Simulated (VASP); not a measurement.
The system is ZrSn2S3.

```xyz
6
Lattice="3.0505 1.7612 4.5488 -3.0505 1.7612 4.5488 0.0000 -3.5225 4.5488" Properties=species:S:1:pos:R:3 pbc="T T T"
Zr    0.0000    0.0000    0.0000
Sn    0.0000    0.0000    8.5573
Sn    0.0000    0.0000    5.0892
S    -1.5253    0.8806    2.2744
S     1.5253    0.8806    2.2744
S     0.0000   -1.7612    2.2744
```

The cell was generated, and may not be a known phase.

- Program: VASP 6.6.1
- Task: relaxation of cell and atoms
- Functional: PBE
- Potentials or basis: VASP PAW PBE potentials, release 64 (Zr_sv, Sn_d, S)
- Cutoff: 600 eV
- k mesh: 6 × 6 × 6
- Occupations: gaussian, width 0.1 eV
- Spin: no spin polarisation

At the start: pressure -9.1 GPa; volume 24.44 Å³/atom.

**Question.** How do energy, volume and symmetry change on relaxing?

**Answer.** Over 15 steps the energy falls by 588.2 meV/atom and the volume is 23.89 Å³/atom (-2.3 %); space group R-3m (No. 166, to 0.1 Å) before and after.

The path:
| step | energy change (eV) | largest force (eV/Å) | pressure (GPa) | volume (Å³) |
| --- | --- | --- | --- | --- |
| 1 | 0.0000 | 0.3067 | -9.06 | 146.64 |
| 2 | -1.7580 | 0.4443 | 5.42 | 118.65 |
| 3 | -1.7629 | 0.4636 | 6.26 | 117.82 |
| 4 | -2.5742 | 1.4862 | 11.58 | 118.02 |
| 5 | -2.5708 | 1.5168 | 11.78 | 118.00 |
| 6 | -3.2882 | 1.2421 | 1.51 | 133.85 |
| 7 | -3.3317 | 1.1714 | -1.11 | 140.09 |
| 8 | -3.3318 | 1.1743 | -0.89 | 139.52 |
| 9 | -3.4117 | 0.7850 | -0.51 | 139.13 |
| 10 | -3.4904 | 0.2129 | 0.55 | 138.34 |
| 11 | -3.4963 | 0.0440 | 0.99 | 138.08 |
| 12 | -3.5088 | 0.0579 | -0.09 | 140.74 |
| 13 | -3.5095 | 0.0637 | -0.40 | 141.56 |
| 14 | -3.5188 | 0.0432 | -0.24 | 142.12 |
| 15 | -3.5292 | 0.0058 | 0.20 | 143.32 |

Final structure:
```
Zr Sn S
1.0
     3.50034    2.02092    3.37669
    -3.50034    2.02092    3.37669
     0.00000   -4.04184    3.37669
Zr Sn S
1 2 3
Direct
  0.00000 0.00000 0.00000
  0.65921 0.65921 0.65921
  0.34079 0.34079 0.34079
  0.00000 0.50000 0.00000
  0.50000 0.00000 0.00000
  0.00000 0.00000 0.50000
```

Cost: the PBE cell relaxation behind this (6 atoms in its input) took 23 min of wall time on one MPI rank of Intel Xeon 6975P-C (Granite Rapids). Command: `mpirun -np 1 vasp_std > vasp.out`. The host was shared with other jobs.
